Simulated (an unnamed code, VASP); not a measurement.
One calculation of MoS2, two programs

Contents of INCAR:

```
SYSTEM = MoS2
PREC     = Accurate       ! precision mode
ENCUT    = 520            ! plane-wave cutoff, eV
EDIFF    = 1E-6           ! SCF threshold, eV
ISMEAR   = -1             ! smearing method
SIGMA    = 0.05           ! smearing width, eV
LREAL    = .FALSE.        ! projectors in reciprocal space
LASPH    = .TRUE.         ! aspherical terms in the spheres
NELM     = 150            ! most SCF steps
ALGO     = Normal         ! electronic algorithm
ISIF     = 2              ! what is computed and relaxed
LWAVE    = .FALSE.        ! write WAVECAR
LCHARG   = .FALSE.        ! write CHGCAR
LMAXMIX  = 4              ! l up to which the mixer works
LDAU     = .TRUE.         ! DFT+U
LDAUTYPE = 2            
LDAUL    = 2 -1           ! shell
LDAUU    = 6 0            ! U, eV
LDAUJ    = 0 0          
LDAUPRINT= 1            
GGA      = PS             ! functional
NBANDS   = 20             ! bands
```

File KPOINTS:

```
Automatic mesh
0
G
  10 10 10
  0 0 0
```

Contents of POSCAR:

```
MoS2
1.0
    1.5855000000      0.9153888518      6.1149966667
   -1.5855000000      0.9153888518      6.1149966667
    0.0000000000     -1.8307777036      6.1149966667
Mo S
1 2
Direct
    0.0000000000      0.0000000000      0.0000000000
    0.2500000000      0.2500000000      0.2500000000
    0.7500000000      0.7500000000      0.7500000000
```

input.yaml

```yaml
crystal:
  lattice:
    - [1.5855, 0.9153888518, 6.1149966667]
    - [-1.5855, 0.9153888518, 6.1149966667]
    - [0.0, -1.8307777036, 6.1149966667]
  atoms:
    - { symbol: Mo, position: [0.0, 0.0, 0.0] }
    - { symbol: S, position: [0.25, 0.25, 0.25] }
    - { symbol: S, position: [0.75, 0.75, 0.75] }
kpoints:
  mp_grid: { grid: [10, 10, 10] }
scf:
  occupations: { method: fermi_dirac, width: 0.05 }
hamiltonian:
  xc: pbesol
  pseudopotentials: { kind: all_electron, lapw: { basis_error: 0.002 } }
  hubbard:
    sites: [{ species: Mo, l: d, u_eff: 6 }]
    double_counting: fll
    projectors: ortho-atomic
output:
  forces: true
  stress: true
  eigenvalues: true
  dos: { projected: false, de: 0.2, e_range: [-14, 10] }
  hubbard: {}
```

Alike in both runs: functional PBEsol; k mesh 10 × 10 × 10; occupations fermi-dirac, width 0.05 eV; no spin polarisation; Hubbard terms Mo d U = 6.0 eV.

|  | VASP | unnamed code |
| --- | --- | --- |
| version | VASP 6.6.1 | unnamed code |
| potentials or method | VASP PAW PBE potentials, release 64 (Mo_sv, S), cutoff 520 eV | all-electron LAPW, scalar-relativistic |
| task | single point | density of states |

VASP gave:

- gap on the k mesh at the Fermi level (eV): none
- pressure (GPa): 6.6
- traceless stress, the component that is largest in VASP (GPa): 2.50
- rms of the force components (eV/Å): 0.495

Task: Estimate the unnamed code's values.

Result: gap on the k mesh at the Fermi level (eV): none; pressure (GPa): 2.8; traceless stress, the component that is largest in VASP (GPa): 3.16; rms of the force components (eV/Å): 0.341.

VASP's potentials were made for PBE, not for PBEsol. The programs project onto different local orbitals, so the same U acts differently, and such runs can settle in different states. Atom by atom the forces differ by 0.154 eV/Å (rms over components). A gap of «none» marks a metal or a gap that the smearing closes. The unnamed code ran all-electron here, and VASP with PAW potentials.

Noted on the unnamed code's run: U is the effective U less J, on atomic orbitals that reach past the spheres.

How long it took:

- unnamed code: 32 s of wall time on 2 threads of an Intel Xeon Platinum 8375C (Ice Lake), started by `dft run input.yaml --threads 2 --pin off --max-ram 8192MiB --backend cpu --events-out ev --progress --plain --runs-dir out`.

Each run was timed once on a host shared with other jobs, which can slow it. A time includes anything else that the run computed. The unnamed code was a development build.
